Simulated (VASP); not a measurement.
# Yb: single point with PBEsol

Crystal: Yb.

```
Yb
1.0
     3.33415    0.00000    0.00000
     0.00000    3.33415    0.00000
     0.00000    0.00000    3.33415
Yb
1
Direct
  0.00000 0.00000 0.00000
```

This isn't the form of Yb at room conditions, which is fcc.

```json
{
 "Program": "VASP 6.6.1",
 "Task": "single point",
 "Functional": "PBEsol",
 "Potentials or basis": "VASP PAW PBE potentials, release 64 (Yb)",
 "Cutoff": "600 eV",
 "k mesh": "11 × 11 × 11",
 "Occupations": "fermi-dirac, width 0.1 eV",
 "Spin": "no spin polarisation",
 "Dipole correction": "no",
 "Further INCAR settings": "ALGO = Normal; EDIFF = 1e-06; NBANDS = 18"
}
```

```yaml
Pressure: -1.0 GPa
Band_gap_on_the_k_mesh: zero (bands 12 and 13 overlap by 0.44 eV)
```

Levels at points of the mesh, in eV from the Fermi level:
```tsv
k point	band 9	band 10	band 11	band 12	band 13	band 14	band 15	band 16
(0.00, 0.00, 0.00)	-0.51	-0.51	-0.51	-0.44	0.57	0.57	6.76	6.76
```

Wall time 110 s on 1 thread of Intel Xeon 8481C (shared host), peak memory 0.2 GiB.

Caveat: the PAW data sets were made with another functional, which shifts forces and pressure a little; spin-orbit coupling is left out, which moves the levels of the heavy elements. Spin polarisation is off, so any magnetic state and its effect on volume and gap are missing.
